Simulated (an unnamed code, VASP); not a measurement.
# V: VASP beside the unnamed code

The input INCAR:

```
SYSTEM = V
PREC = Accurate
ENCUT = 520
EDIFF = 1E-7
ISMEAR = -1
SIGMA = 0.1
LREAL = .False.
LASPH = .True.
NELM = 60
ALGO = Normal
ISIF = 2
LWAVE = .False.
LCHARG = .True.
LELF = .True.
LVHAR = .True.
NBANDS = 20
```

The input KPOINTS:

```
Automatic mesh
0
Gamma
  17 17 14
  0 0 0
```

The input POSCAR:

```
V
1.0
   -3.2235332889      3.2235087961      1.2190822685
    3.2235087961     -3.2235332889      1.2190822685
    1.8095324742      1.8095324742     -1.2191271271
V
2
Direct
    0.0000074908      0.9999925092      1.0000000000
    0.7499925092      0.2500074908      0.5000000000
```

Input for the unnamed code:

```yaml
crystal:
  lattice:
    - [-3.2235332889, 3.2235087961, 1.2190822685]
    - [3.2235087961, -3.2235332889, 1.2190822685]
    - [1.8095324742, 1.8095324742, -1.2191271271]
  atoms:
    - { symbol: V, position: [7.4908e-06, 0.9999925092, 1.0] }
    - { symbol: V, position: [0.7499925092, 0.2500074908, 0.5] }
hamiltonian:
  xc: lda
  pseudopotentials:
    kind: paw
    paw:
      V: "pseudopotentials/V.paw"
basis:
  ecutwfc: 420
  fft_grid_basis: typed
kpoints:
  mp_grid: { grid: [17, 17, 14], shift: [0, 0, 0] }
magnetization:
  spin_polarized: false
scf:
  occupations: { method: fermi_dirac, width: 0.1 }
  lower_state_search: "off"
output:
  stress: true
```

Alike in both runs: task single point; functional LDA; k mesh 17 × 17 × 14; occupations fermi-dirac, width 0.1 eV; no spin polarisation.

```csv
,VASP,unnamed code
version,VASP 6.6.1,unnamed code
potentials or method,"VASP PAW LDA potentials, release 64 (V_sv), cutoff 520 eV","plane waves (420 eV) with PAW, scalar-relativistic"
valence electrons in the cell,26,26
```

The unnamed code gave:

```
pressure (GPa)                                                : -18.5
traceless stress, the component that is largest in VASP (GPa) : -0.49
```

Problem. What did VASP give for the same quantities?

Solution. Pressure (GPa): -18.2; traceless stress, the component that is largest in VASP (GPa): -0.48.

LDA's correlation is that of Perdew and Zunger in VASP and of Perdew and Wang (1992) in the unnamed code.

Run times:

- unnamed code: 11 s of wall time on 2 threads of an Arm Neoverse V2, started by `dft run input.yaml --threads 2 --pin off --max-ram 5120MiB --backend cpu --events-out ev --progress --plain --runs-dir out`.

Each run was timed once on a host shared with other jobs, which can slow it. A time includes anything else that the run computed. The unnamed code was a development build.
